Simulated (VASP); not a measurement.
**CuO: electric field gradients with PBE**

CuO:

```
Cu O
1.0
     2.08115   -2.08208    0.16474
     2.08115    2.08208    0.16474
    -0.40836    0.00000    5.13560
Cu O
2 2
Direct
  0.99425 0.49425 0.00185
  0.49425 0.99425 0.50185
  0.49432 0.49418 0.25185
  0.49418 0.49432 0.75185
```

```
Program                : VASP 6.6.1
Task                   : electric field gradients
Functional             : PBE
Potentials or basis    : VASP PAW PBE potentials, release 64 (Cu, O)
Cutoff                 : 520 eV
k mesh                 : 12 × 12 × 8
Occupations            : gaussian, width 0.05 eV
Spin                   : no spin polarisation
Dipole correction      : no
Further INCAR settings : ALGO = Normal; EDIFF = 1e-08; NBANDS = 25
```

```json
{
  "Pressure": "0.7 GPa",
  "Band gap on the k mesh": "zero (bands 17 and 18 overlap by 1.18 eV)",
  "Largest electric field gradient by atom": "Cu -4.9; O +4.1 V/Å²"
}
```

Stress tensor (GPa, compression positive):
```
 0.53  0.00 -0.02
 0.00  0.56  0.00
-0.02  0.00  0.94
```

Levels at points of the mesh, in eV from the Fermi level:
```tsv
k point	band 15	band 16	band 17	band 18	band 19	band 20
(0.00, 0.00, 0.00)	-2.27	-1.89	0.66	0.67	1.38	6.08
(0.50, 0.00, 0.00)	-1.57	-1.49	0.21	0.46	3.75	5.82
(0.50, 0.50, 0.00)	-1.61	-1.21	-1.20	1.11	2.16	7.20
(0.00, 0.00, 0.50)	-1.55	-1.55	0.11	0.11	3.45	3.45
(0.50, 0.00, 0.50)	-2.01	-1.82	-0.19	0.66	4.33	5.84
(0.50, 0.50, 0.50)	-1.42	-1.42	-0.52	-0.52	4.01	4.01
```

Electric field gradients, principal values (V/Å²):
| atom | least | middle | greatest (by size) |
| --- | --- | --- | --- |
| 1 Cu | 1.148 | 3.708 | -4.855 |
| 2 Cu | 1.148 | 3.708 | -4.855 |
| 3 O | -1.849 | -2.237 | 4.086 |
| 4 O | -1.849 | -2.237 | 4.086 |

Wall time 5.4 min on 1 thread of Oxide Virtual Turin-like Processor (shared host), peak memory 0.36 GiB.

Caveat: without QUAD_EFG the Cq values of the log hold for a quadrupole moment of 1 mb, not for the nuclei; semilocal functionals often make such compounds metallic where correlation or magnetic order opens a gap, which also shifts bond lengths. With open d or f shells a metallic result of PBE can be an artefact of self-interaction; +U or a hybrid may open a gap.
